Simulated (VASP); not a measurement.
# Cd3TeO2 (P6/mmm) in VASP: further runs

Runs on Cd3TeO2. Level: PBE. Tasks: single point.

Program: VASP 6.6.1. These are calculated values, not measurements. Logs are shortened: lines on timing, memory, paths and dates and some standing lists are left out, and cuts for length are marked.

### 1 The cell of the first run

The structure is hexagonal, space group P6/mmm (No. 191). Conventional cell: a = 6.326 Å, b = 6.326 Å, c = 3.190 Å, α = 90.00°, β = 90.00°, γ = 120.00°. Cd (site symmetry mmm) has 4 O at 2.42 Å and 6 Cd at 3.16 to 3.19 Å within 3.2 Å. Te (site symmetry 6/mmm) has 2 Te at 3.19 Å and 12 Cd at 3.54 Å and 6 O at 3.65 Å within 4.2 Å. O (site symmetry -6m2) has 6 Cd at 2.42 Å and 2 O at 3.19 Å within 3.2 Å.

The cell was generated, and may not be a known phase.

### 2 Single point, PBE

INCAR reads:

```
PREC = Accurate ; ENCUT = 520
EDIFF = 1E-6 ; ISMEAR = 0
SIGMA = 0.1 ; LREAL = False
LASPH = True ; NELM = 60
ALGO = Normal ; ISIF = 2
LWAVE = False ; LCHARG = False
GGA = PE ; NBANDS = 36
```

KPOINTS reads:

```
Automatic mesh
0
Gamma
  3 3 6
```

POSCAR reads:

```
Cd3TeO2
1.0
    6.3259630448      0.0000000029      0.0000000000
   -3.1629815249      5.4784446987      0.0000000000
    0.0000000000      0.0000000000      3.1897954232
Cd Te O
3 1 2
Direct
    0.0000000000      0.5000000000      0.5000000000
    0.5000000000      0.0000000000      0.5000000000
    0.5000000000      0.5000000000      0.5000000000
    0.0000000000      0.0000000000      0.0000000000
    0.6666666667      0.3333333333      0.0000000000
    0.3333333333      0.6666666667      0.0000000000
```

Potentials or basis: VASP PAW PBE potentials, release 64 (Cd, Te, O).

Command:

```sh
cat potpaw_PBE.64/Cd/POTCAR potpaw_PBE.64/Te/POTCAR potpaw_PBE.64/O/POTCAR > POTCAR
mpirun -np 1 vasp_std > vasp.out
```

OUTCAR:

```text
PREC = Accurate
   ENCUT = 520
   EDIFF = 1E-6
   ISMEAR = 0
   LREAL = False
   LASPH = True
   NELM = 60
   ISIF = 2
   GGA = PE

 ion  position               nearest neighbor table
   1  0.000  0.500  0.500-   5 2.42   6 2.42   5 2.42   6 2.42   2 3.16   2 3.16   3 3.16   3 3.16
                             4 3.54   4 3.54   4 3.54   4 3.54
   2  0.500  0.000  0.500-   5 2.42   6 2.42   5 2.42   6 2.42   3 3.16   3 3.16   1 3.16   1 3.16
                             4 3.54   4 3.54   4 3.54   4 3.54
   3  0.500  0.500  0.500-   5 2.42   6 2.42   5 2.42   6 2.42   2 3.16   2 3.16   1 3.16   1 3.16
                             4 3.54   4 3.54   4 3.54   4 3.54
   4  0.000  0.000  0.000-   1 3.54   1 3.54   1 3.54   1 3.54   3 3.54   3 3.54   3 3.54   3 3.54
                             2 3.54   2 3.54   2 3.54   2 3.54
   5  0.667  0.333  0.000-   2 2.42   2 2.42   1 2.42   1 2.42   3 2.42   3 2.42
   6  0.333  0.667  0.000-   2 2.42   2 2.42   1 2.42   1 2.42   3 2.42   3 2.42

  LATTYP: Found a hexagonal cell.
 ALAT       =     6.3259630448
 C/A-ratio  =     0.5042387065

  Lattice vectors:

 A1 = (   6.3259630448,   0.0000000029,   0.0000000000)
 A2 = (  -3.1629815249,   5.4784446987,   0.0000000000)
 A3 = (   0.0000000000,   0.0000000000,   3.1897954232)

Analysis of symmetry for initial positions (statically):
=====================================================================
 Subroutine PRICEL returns:
 Original cell was already a primitive cell.

 Routine SETGRP: Setting up the symmetry group for a
 hexagonal supercell.

 Subroutine GETGRP returns: Found 24 space group operations
 (whereof 24 operations were pure point group operations)
 out of a pool of 24 trial point group operations.

The static configuration has the point symmetry D_6h.

Analysis of symmetry for dynamics (positions and initial velocities):
=====================================================================
 Subroutine PRICEL returns:
 Original cell was already a primitive cell.

 Routine SETGRP: Setting up the symmetry group for a
 hexagonal supercell.

 Subroutine GETGRP returns: Found 24 space group operations
 (whereof 24 operations were pure point group operations)
 out of a pool of 24 trial point group operations.

The dynamic configuration has the point symmetry D_6h.

 Subroutine INISYM returns: Found 24 space group operations
 (whereof 24 operations are pure point group operations),
 and found     1 'primitive' translations

----------------------------------------------------------------------------------------

                                     Primitive cell

  volume of cell :     110.5469

  direct lattice vectors                    reciprocal lattice vectors
     6.325963045  0.000000003  0.000000000     0.158078698  0.091266779  0.000000000
    -3.162981525  5.478444699  0.000000000    -0.000000000  0.182533557  0.000000000
     0.000000000  0.000000000  3.189795423     0.000000000  0.000000000  0.313499729

  length of vectors
     6.325963045  6.325963045  3.189795423     0.182533557  0.182533557  0.313499729

  position of ions in fractional coordinates (direct lattice)
     0.000000000  0.500000000  0.500000000
     0.500000000  0.000000000  0.500000000
     0.500000000  0.500000000  0.500000000
     0.000000000  0.000000000  0.000000000
     0.666666667  0.333333333  0.000000000
     0.333333333  0.666666667  0.000000000

  ion indices of the primitive-cell ions
   primitive index   ion index
                 1           1
                 2           2
                 3           3
                 4           4
                 5           5
                 6           6

----------------------------------------------------------------------------------------

 KPOINTS: Automatic mesh

Automatic generation of k-mesh.
 Grid dimensions read from file:
 generate k-points for:    3    3    6

 Generating k-lattice:

  Cartesian coordinates                     Fractional coordinates (reciprocal lattice)
     0.052692899  0.030422260  0.000000000     0.333333333  0.000000000  0.000000000
    -0.000000000  0.060844519  0.000000000    -0.000000000  0.333333333  0.000000000
     0.000000000  0.000000000  0.052249955     0.000000000  0.000000000  0.166666667

  Length of vectors
     0.060844519  0.060844519  0.052249955

  Shift w.r.t. Gamma in fractional coordinates (k-lattice)
     0.000000000  0.000000000  0.000000000

 Subroutine IBZKPT returns following result:
 ===========================================

 Found     12 irreducible k-points:

 Following reciprocal coordinates:
            Coordinates               Weight
  0.000000  0.000000  0.000000      1.000000
  0.333333  0.000000  0.000000      6.000000
  0.333333  0.333333  0.000000      2.000000
  0.000000  0.000000  0.166667      2.000000
  0.333333  0.000000  0.166667     12.000000
  0.333333  0.333333  0.166667      4.000000
  0.000000  0.000000  0.333333      2.000000
  0.333333  0.000000  0.333333     12.000000
  0.333333  0.333333  0.333333      4.000000
  0.000000  0.000000  0.500000      1.000000
  0.333333  0.000000  0.500000      6.000000
  0.333333  0.333333  0.500000      2.000000
   k-points           NKPTS =     12   k-points in BZ     NKDIM =     12   number of bands    NBANDS=     36
   number of dos      NEDOS =    301   number of ions     NIONS =      6
   total plane-waves  NPLWV =  55296
   dimension x,y,z NGX =    48 NGY =   48 NGZ =   24
   dimension x,y,z NGXF=    96 NGYF=   96 NGZF=   48
   ions per type =               3   1   2
   NGX,Y,Z   is equivalent  to a cutoff of  12.61, 12.61, 12.51 a.u.
   NGXF,Y,Z  is equivalent  to a cutoff of  25.23, 25.23, 25.02 a.u.
 SYSTEM =  unknown system
   PREC   = accura    normal or accurate (medium, high low for compatibility)
   ISTART =      0    job   : 0-new  1-cont  2-samecut
   ICHARG =      2    charge: 1-file 2-atom 10-const
   ISPIN  =      1    spin polarized calculation?
   LNONCOLLINEAR =      F non collinear calculations
   LSORBIT =      F    spin-orbit coupling
   LASPH  =      T    aspherical Exc in radial PAW
   ENCUT  =  520.0 eV  38.22 Ry    6.18 a.u.  11.76 11.76  5.93*2*pi/ulx,y,z
   NELM   =     60;   NELMIN=  2; NELMDL= -5     # of ELM steps
   EDIFF  = 0.1E-05   stopping-criterion for ELM
   LREAL  =      F    real-space projection
   EDIFFG = 0.1E-04   stopping-criterion for IOM
   NSW    =      0    number of steps for IOM
   IBRION =     -1    ionic relax: 0-MD 1-quasi-New 2-CG
   NFREE  =      0    steps in history (QN), initial steepest desc. (CG)
   ISIF   =      2    stress and relaxation
   ISYM   =      2    0-nonsym 1-usesym 2-fastsym
   POTIM  = 0.5000    time-step for ionic-motion
   TEBEG  =    0.0;   TEEND  =   0.0 temperature during run
   PSTRESS=    0.0 pullay stress
   NELECT =      54.0000    total number of electrons
   NUPDOWN=      -1.0000    fix difference up-down
   EMIN   =  10.00;   EMAX   =-10.00  energy-range for DOS
   EFERMI =   0.00;   METHOD = LEGACY
   ISMEAR =     0;   SIGMA  =   0.10  broadening in eV -4-tet -1-fermi 0-gaus
   EFERMI_NEDOS =   21; number of points for ismear=-14 and -15
   IALGO  =     38    algorithm
   IMIX   =      4    mixing-type and parameters
     AMIX     =   0.40;   BMIX     =  1.00
     AMIX_MAG =   1.60;   BMIX_MAG =  1.00
  volume/ion in A,a.u.               =      18.42       124.33
  Fermi-wavevector in a.u.,A,eV,Ry     =   1.289309  2.436442 22.617221  1.662319
  Thomas-Fermi vector in A             =   2.421210
   LORBIT       =      0    0 simple, 1 ext, 2 COOP (PROOUT), +10 PAW based schemes
   GGA     = PE    functional components
   LHFCALC =     F    Hartree Fock is set to
   AEXX    =    0.0000 exact exchange contribution
   IVDW    =     0    specifies the selected vdW correction
   LEPSILON=     F    determine dielectric tensor
   LRPA    =     F    only Hartree local field effects (RPA)
 non-spin polarized calculation
 Gauss-broadening in eV      SIGMA  =   0.10
  energy-cutoff  :      520.00
  volume of cell :      110.55
 maximum number of plane-waves:      3048
 NGX is ok and might be reduce to    48

 number of electron      53.9999970 magnetization

 Free energy of the ion-electron system (eV)
  ---------------------------------------------------
  ext. energy  EPLUGINS =         0.00000000
  ---------------------------------------------------
  free energy    TOTEN  =       -18.11870947 eV

  energy without entropy =      -18.11324407  energy(sigma->0) =      -18.11597677

 E-fermi :   4.2184     XC(G=0): -10.6865

 val. band max:        4.2095496936   @ k =   0.3333   0.3333   0.0000
 cond. band min:       4.4246038819   @ k =   0.0000   0.0000   0.1667
 fundamental gap:      0.2150541882
 Fermi energy:         4.2184399766

 k-point     1 :       0.0000    0.0000    0.0000
  band No.  band energies     occupation
      1     -14.3688      2.00000
      2     -13.9951      2.00000
      3      -7.7200      2.00000
      4      -5.2416      2.00000
      5      -5.1984      2.00000
      6      -5.1984      2.00000
[... 28 lines left out ...]
     35      11.9589      0.00000
     36      13.5625      0.00000

 k-point     2 :       0.3333    0.0000    0.0000
  band No.  band energies     occupation
      1     -14.2908      2.00000
      2     -14.0759      2.00000
      3      -7.6634      2.00000
      4      -5.1818      2.00000
      5      -5.1157      2.00000
      6      -5.1056      2.00000
[... 28 lines left out ...]
     35      12.0076      0.00000
     36      13.5797      0.00000

 k-point     3 :       0.3333    0.3333    0.0000
  band No.  band energies     occupation
      1     -14.1839      2.00000
      2     -14.1839      2.00000
      3      -7.6366      2.00000
      4      -5.1126      2.00000
      5      -5.0786      2.00000
      6      -5.0786      2.00000
[... 28 lines left out ...]
     35      11.9670      0.00000
     36      12.0484      0.00000

 k-point     4 :       0.0000    0.0000    0.1667
  band No.  band energies     occupation
      1     -14.2501      2.00000
      2     -13.9917      2.00000
      3      -7.3704      2.00000
      4      -5.2185      2.00000
      5      -5.1389      2.00000
      6      -5.1389      2.00000
[... 28 lines left out ...]
     35      12.5411      0.00000
     36      13.2135      0.00000

 k-point     5 :       0.3333    0.0000    0.1667
  band No.  band energies     occupation
      1     -14.1943      2.00000
      2     -14.0457      2.00000
      3      -7.3266      2.00000
      4      -5.1727      2.00000
      5      -5.0560      2.00000
      6      -4.9654      2.00000
[... 28 lines left out ...]
     35      11.8689      0.00000
     36      12.8411      0.00000

 k-point     6 :       0.3333    0.3333    0.1667
  band No.  band energies     occupation
      1     -14.1195      2.00000
      2     -14.1195      2.00000
      3      -7.3056      2.00000
      4      -5.0451      2.00000
      5      -5.0006      2.00000
      6      -5.0006      2.00000
[... 28 lines left out ...]
     35      11.9972      0.00000
     36      12.3584      0.00000

 k-point     7 :       0.0000    0.0000    0.3333
  band No.  band energies     occupation
      1     -13.9951      2.00000
      2     -13.9856      2.00000
      3      -6.4156      2.00000
      4      -5.4722      2.00000
      5      -5.0797      2.00000
      6      -5.0797      2.00000
[... 28 lines left out ...]
     35      10.5741      0.00000
     36      10.5741      0.00000

 k-point     8 :       0.3333    0.0000    0.3333
  band No.  band energies     occupation
      1     -13.9908      2.00000
      2     -13.9859      2.00000
      3      -6.4551      2.00000
      4      -5.3612      2.00000
      5      -5.0371      2.00000
      6      -4.9810      2.00000
[... 28 lines left out ...]
     35      10.5244      0.00000
     36      11.1791      0.00000

 k-point     9 :       0.3333    0.3333    0.3333
  band No.  band energies     occupation
      1     -13.9873      2.00000
      2     -13.9873      2.00000
      3      -6.4714      2.00000
      4      -5.1338      2.00000
      5      -5.1338      2.00000
      6      -4.9980      2.00000
[... 28 lines left out ...]
     35      10.7445      0.00000
     36      11.3315      0.00000

 k-point    10 :       0.0000    0.0000    0.5000
  band No.  band energies     occupation
      1     -13.9830      2.00000
      2     -13.8572      2.00000
      3      -5.7339      2.00000
      4      -5.5407      2.00000
      5      -5.2337      2.00000
      6      -5.2337      2.00000
[... 28 lines left out ...]
     35       9.5223      0.00000
     36      11.0581      0.00000

 k-point    11 :       0.3333    0.0000    0.5000
  band No.  band energies     occupation
      1     -13.9560      2.00000
      2     -13.8830      2.00000
      3      -5.8651      2.00000
      4      -5.4853      2.00000
      5      -5.1082      2.00000
      6      -4.9917      2.00000
[... 28 lines left out ...]
     35      10.0236      0.00000
     36      11.4900      0.00000

 k-point    12 :       0.3333    0.3333    0.5000
  band No.  band energies     occupation
      1     -13.9194      2.00000
      2     -13.9194      2.00000
      3      -5.9440      2.00000
      4      -5.1167      2.00000
      5      -5.1167      2.00000
      6      -4.9390      2.00000
[... 28 lines left out ...]
     35      10.0069      0.00000
     36      10.9759      0.00000

------------------------ aborting loop because EDIFF is reached ----------------------------------------

  FORCE on cell =-STRESS in cart. coord.  units (eV):
  Direction    XX          YY          ZZ          XY          YZ          ZX
  --------------------------------------------------------------------------------------
  -------------------------------------------------------------------------------------
  Total        0.1938041      0.1938041      0.3095771      0.0000000      0.0000000      0.0000000
  in kB        2.8088385      2.8088385      4.4867577      0.0000000      0.0000000      0.0000000
  external PRESSURE =       3.3681449 kB  Pullay stress =       0.0000000 kB

 VOLUME and BASIS-vectors are now :
 -----------------------------------------------------------------------------
  energy-cutoff  :      520.00
  volume of cell :      110.55
      direct lattice vectors                 reciprocal lattice vectors
     6.325963045  0.000000003  0.000000000     0.158078698  0.091266779  0.000000000
    -3.162981525  5.478444699  0.000000000    -0.000000000  0.182533557  0.000000000
     0.000000000  0.000000000  3.189795423     0.000000000  0.000000000  0.313499729

 POSITION                                       TOTAL-FORCE (eV/Angst)
 -----------------------------------------------------------------------------------
     -1.58149      2.73922      1.59490         0.000000      0.000000      0.000000
      3.16298      0.00000      1.59490        -0.000000      0.000000      0.000000
      1.58149      2.73922      1.59490         0.000000      0.000000      0.000000
      0.00000      0.00000      0.00000        -0.000000      0.000000      0.000000
      3.16298      1.82615      0.00000        -0.000000     -0.000000      0.000000
     -0.00000      3.65230      0.00000         0.000000     -0.000000      0.000000
 -----------------------------------------------------------------------------------
    total drift:                               -0.000000      0.000000     -0.000000

  FREE ENERGIE OF THE ION-ELECTRON SYSTEM (eV)
  ---------------------------------------------------
  free  energy   TOTEN  =       -18.1187094736 eV

  energy  without entropy=      -18.1132440713  energy(sigma->0) =      -18.11597677
```

It took 56 s on 1 thread of Intel Xeon Platinum 8259CL at 2.50GHz (Skylake/Cascade Lake), shared host; peak memory 0.23 GiB.

What came out:

```yaml
Free_energy: -18.1187 eV
Pressure: 0.3 GPa
Band_gap_on_the_k_mesh: zero (filled and empty bands touch)
```

Stress tensor (GPa, compression positive):
```
0.28 0.00 0.00
0.00 0.28 0.00
0.00 0.00 0.45
```

Caveat: the k points lie up to 0.38 Å⁻¹ apart; semilocal functionals underestimate gaps, and a narrow one can read as zero; spin-orbit coupling is left out, which moves the levels of the heavy elements.

### 3 Single point, PBE

This run uses another cell than the first one, of 20.09 Å³/atom.

INCAR reads:

```
PREC     = Accurate       # precision mode
ENCUT    = 520            # plane-wave cutoff, eV
EDIFF    = 1E-7           # SCF threshold, eV
ISMEAR   = 0              # smearing method
SIGMA    = 0.1            # smearing width, eV
LREAL    = False          # projectors in reciprocal space
LASPH    = True           # aspherical terms in the spheres
NELM     = 100            # most SCF steps
ALGO     = Normal         # electronic algorithm
ISIF     = 2              # what is computed and relaxed
LWAVE    = False          # write WAVECAR
LCHARG   = True           # write CHGCAR
GGA      = PE             # functional
LELF     = True           # ELF
LVHAR    = True         
NBANDS   = 36             # bands
```

KPOINTS is that of step 2.

POSCAR reads:

```
Cd3TeO2
1.0
    6.3389667700      0.0000000000      0.0000000000
   -3.1694833900      5.4897062600      0.0000000000
    0.0000000000      0.0000000000      3.4637852300
Cd Te O
3 1 2
Direct
    0.0000000000      0.5000000000      0.5000000000
    0.5000000000      0.0000000000      0.5000000000
    0.5000000000      0.5000000000      0.5000000000
    0.0000000000      0.0000000000      0.0000000000
    0.6666666700      0.3333333300      0.0000000000
    0.3333333300      0.6666666700      0.0000000000
```

Potentials or basis: VASP PAW PBE potentials, release 64 (Cd, Te, O).

Command:

```sh
cat potpaw_PBE.64/Cd/POTCAR potpaw_PBE.64/Te/POTCAR potpaw_PBE.64/O/POTCAR > POTCAR
mpirun -np 1 vasp_std > vasp.out
```

It took 89 s on 1 thread of Intel Xeon Platinum 8259CL at 2.50GHz (Skylake/Cascade Lake), shared host; peak memory 0.26 GiB.

Results (log left out):

| Property | Result |
| --- | --- |
| Free energy | -17.7127 eV |
| Pressure | -6.7 GPa |
| Band gap on the k mesh | zero (bands 27 and 28 overlap by 0.17 eV) |

Stress tensor (GPa, compression positive):
```
 -3.51   0.00   0.00
  0.00  -3.51   0.00
  0.00   0.00 -13.01
```

Levels at points of the mesh, in eV from the Fermi level:
| k point | band 24 | band 25 | band 26 | band 27 | band 28 | band 29 | band 30 | band 31 |
| --- | --- | --- | --- | --- | --- | --- | --- | --- |
| (0.00, 0.00, 0.00) | -2.86 | -1.85 | -1.75 | -1.75 | 1.53 | 2.24 | 2.35 | 2.35 |
| (0.00, 0.00, 0.50) | -2.18 | -2.18 | -0.47 | -0.47 | 1.26 | 1.26 | 1.28 | 1.28 |

Caveat: the k points lie up to 0.38 Å⁻¹ apart; semilocal functionals underestimate gaps, and a narrow one can read as zero; spin-orbit coupling is left out, which moves the levels of the heavy elements.

The gap in the log of VASP goes by the Fermi energy; the results here count the filled bands.